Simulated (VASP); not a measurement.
Set up this calculation in VASP 6.6.1, as the native input.

```yaml
Task: single point
Functional: PBE
Potentials_or_basis: VASP PAW PBE potentials, release 64 (La, Al, Co, C)
Cutoff: 520 eV
k_mesh: 10 × 10 × 10
Occupations: gaussian, width 0.05 eV
Spin: no spin polarisation
Dipole_correction: no
Further_INCAR_settings: ALGO = Normal; EDIFF = 1e-06; NBANDS = 32
```

The structure of La2AlCo2C lies in POSCAR:

```
La2AlCo2C
1.0
   -2.0964994594      3.0489894569      4.5002684970
    2.0964994594     -3.0489894569      4.5002684970
    2.0964994594      3.0489894569     -4.5002684970
La Al Co C
2 1 2 1
Direct
    0.1920984917      0.6920984917      0.5000000000
    0.8079015083      0.3079015083      0.5000000000
    0.5000000000      0.5000000000      0.0000000000
    0.2901510773      0.0000000000      0.2901510773
    0.7098489227      0.0000000000      0.7098489227
    0.0000000000      0.0000000000      0.0000000000
```

The input as run:

INCAR

```
SYSTEM = La2AlCo2C
PREC = Accurate
ENCUT = 520
EDIFF = 1E-6
ISMEAR = 0
SIGMA = 0.05
LREAL = .FALSE.
LASPH = .TRUE.
NELM = 80
ALGO = Normal
ISIF = 2
LWAVE = .FALSE.
LCHARG = .FALSE.
GGA = PE
NBANDS = 32
```

KPOINTS

```
regular mesh
0
G
  10 10 10
  0 0 0
```

Potentials or basis: VASP PAW PBE potentials, release 64 (La, Al, Co, C).

Command:

```sh
$ cat potpaw_PBE.64/La/POTCAR potpaw_PBE.64/Al/POTCAR potpaw_PBE.64/Co/POTCAR potpaw_PBE.64/C/POTCAR > POTCAR
$ mpirun -np 1 vasp_std > vasp.out
```

Results of the run:

- Pressure: 0.0 GPa
- Largest force: 0.046 eV/Å
- Band gap on the k mesh: zero (an odd number of electrons rules out a gap without spin polarisation)

Caveat: spin-orbit coupling is left out, which moves the levels of the heavy elements; the run has no spin polarisation.

Wall time 14 min on 1 thread of Intel(R) Xeon(R) 6975P-C (Granite Rapids), with other jobs on the host, peak memory 0.85 GiB.
